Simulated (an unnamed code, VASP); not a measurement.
TiAl3: VASP beside the unnamed code

```
Ti Al
1.0
     5.56586    0.00000    0.00000
    -2.78293    4.82018    0.00000
     0.00000    0.00000    4.73634
Ti Al
2 6
Direct
  0.66667 0.33333 0.25000
  0.33333 0.66667 0.75000
  0.16671 0.33343 0.25000
  0.16671 0.83329 0.25000
  0.66657 0.83329 0.25000
  0.33343 0.16671 0.75000
  0.83329 0.16671 0.75000
  0.83329 0.66657 0.75000
```

Change from the starting cell: species swapped into the La3Mg type (P6_3/mmc, No. 194).

Alike in both runs: task relaxation of cell and atoms; functional PBE; k mesh 12 × 12 × 8; occupations gaussian, width 0.1 eV; no spin polarisation.

|  | VASP | unnamed code |
| --- | --- | --- |
| version | VASP 6.6.1 | unnamed code |
| potentials or method | VASP PAW PBE potentials, release 64 (Ti_sv, Al) | scalar-relativistic, plane waves, PAW |
| plane-wave cutoff (eV) | 600 | 420 |
| valence electrons in the cell | 42 | 42 |

```tsv
	VASP	unnamed code	unnamed code less VASP
gap on the k mesh at the Fermi level, each at its own relaxed structure (eV)	none	none	-
relaxed volume (Å³/atom)	15.88	15.88	+0.004
relaxed length of the cell vector where the two differ most in proportion (Å)	5.571	5.572	+0.0012
```

A gap of «none» marks a metal or a gap that the smearing closes.

Run times:

|  | VASP | unnamed code |
| --- | --- | --- |
| wall time | not given | 31 s |
| run on | 1 core | 1 thread |
| processor | Intel Xeon 8259CL | AMD EPYC 9R45 (Zen 5) |
| launch command | `mpirun -np 1 vasp_std > vasp.out` | `dft run input.yaml --threads 1 --pin off --max-ram 2560MiB --backend cpu --events-out ev --progress --plain --runs-dir out` |

Each time is that of a single run on a shared host, so it is rough. The unnamed code's time covers its whole relaxation, of 4 steps. The unnamed code was a development build. These times show the scale of the cost.
